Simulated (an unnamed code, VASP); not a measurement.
# BP: VASP beside the unnamed code

```
B P
1.0
     0.00000    2.24538    2.24538
     2.24538    0.00000    2.24538
     2.24538    2.24538    0.00000
B P
1 1
Direct
  0.00000 0.00000 0.00000
  0.25000 0.25000 0.25000
```

Alike in both runs: functional LDA; k mesh 10 × 10 × 10; occupations gaussian, width 0.02 eV; no spin polarisation.

The unnamed code relaxed the structure, and its values are those at the end. VASP's run is a single point on that final structure, the one shown.

|  | VASP | unnamed code |
| --- | --- | --- |
| version | VASP 6.6.1 | unnamed code |
| potentials or method | VASP PAW LDA potentials, release 64 (B, P), cutoff 500 eV | scalar-relativistic, plane waves, PAW |
| valence electrons in the cell | 8 | 8 |

The unnamed code gave:

```
gap on the k mesh at the Fermi level (eV) : 1.15
least direct gap on the mesh (eV)         : 3.43
pressure (GPa)                            : 0.0
```

Task: Which values does VASP return?

Result: gap on the k mesh at the Fermi level (eV): 1.15; least direct gap on the mesh (eV): 3.43; pressure (GPa): -0.1.

LDA's correlation is that of Perdew and Zunger in VASP and of Perdew and Wang (1992) in the unnamed code.

Cost of the runs:

- unnamed code: 2.4 s of wall time on 4 threads of an AMD EPYC 7R43 (Zen 3), started by `dft run input.yaml --threads 4 --pin off --max-ram 10240MiB --backend cpu --events-out ev --progress --plain --runs-dir out`.

Each time is that of a single run on a shared host, so it is rough. The unnamed code's time covers its whole relaxation, of 5 steps. The unnamed code was a development build.
